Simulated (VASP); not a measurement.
## Sc3Al: single point with PBEsol

Crystal: Sc3Al.

```
CELL_PARAMETERS angstrom
4.63728 0.00000 0.00000
0.00000 4.63728 0.00000
0.00000 0.00000 4.14622
ATOMIC_POSITIONS crystal
Sc 0.50000 0.00000 0.50000
Sc 0.00000 0.50000 0.50000
Sc 0.50000 0.50000 0.00000
Al 0.00000 0.00000 0.00000
```

This cell differs from its parent crystal: biaxial strain in the a-b plane: +6.0 %, then relaxed in part.

```json
{"Program": "VASP 6.6.1", "Task": "single point", "Functional": "PBEsol", "Potentials or basis": "VASP PAW PBE potentials, release 64 (Sc_sv, Al)", "Cutoff": "520 eV", "k mesh": "12 × 12 × 12", "Occupations": "gaussian, width 0.1 eV", "Spin": "no spin polarisation", "Dipole correction": "no", "Further INCAR settings": "ALGO = Fast; EDIFF = 1e-06; NBANDS = 26"}
```

The pressure is -3.6 GPa and the band gap on the k mesh is zero (bands 18 and 19 overlap by 1.59 eV).

Stress tensor (GPa, compression positive):
```
-5.39  0.00  0.00
 0.00 -5.39  0.00
 0.00  0.00  0.06
```

Levels at points of the mesh, in eV from the Fermi level:
| k point | band 14 | band 15 | band 16 | band 17 | band 18 | band 19 | band 20 | band 21 | band 22 | band 23 |
| --- | --- | --- | --- | --- | --- | --- | --- | --- | --- | --- |
| (0.00, 0.00, 0.00) | -2.46 | -1.16 | -0.83 | -0.53 | -0.25 | -0.25 | 0.15 | 0.15 | 1.61 | 2.22 |
| (0.50, 0.00, 0.00) | -4.09 | -1.31 | -1.03 | -0.20 | 0.12 | 0.12 | 0.63 | 1.22 | 1.23 | 1.65 |
| (0.50, 0.50, 0.00) | -2.95 | -2.95 | -1.78 | -0.39 | 0.55 | 0.55 | 0.62 | 1.35 | 1.35 | 1.48 |
| (0.00, 0.00, 0.50) | -3.78 | -1.13 | -0.98 | -0.98 | 0.22 | 0.25 | 0.63 | 0.63 | 1.46 | 2.08 |
| (0.50, 0.00, 0.50) | -2.69 | -2.61 | -1.40 | -1.06 | 0.03 | 0.29 | 0.42 | 0.85 | 1.04 | 1.75 |
| (0.50, 0.50, 0.50) | -1.49 | -1.49 | -1.45 | -1.21 | -1.04 | -1.04 | 0.39 | 0.89 | 1.47 | 1.47 |

Wall time 5.7 min on 1 thread of AMD EPYC 9R45 96-Core Processor (Zen 5), with other jobs on the host, peak memory 0.45 GiB.

Caveat: the cell differs from its parent crystal (biaxial strain in the a-b plane: +6.0 %, then relaxed in part); the stress differs along the axes, from -5 to 0 GPa; the PAW data sets were made with another functional, which shifts forces and pressure a little.
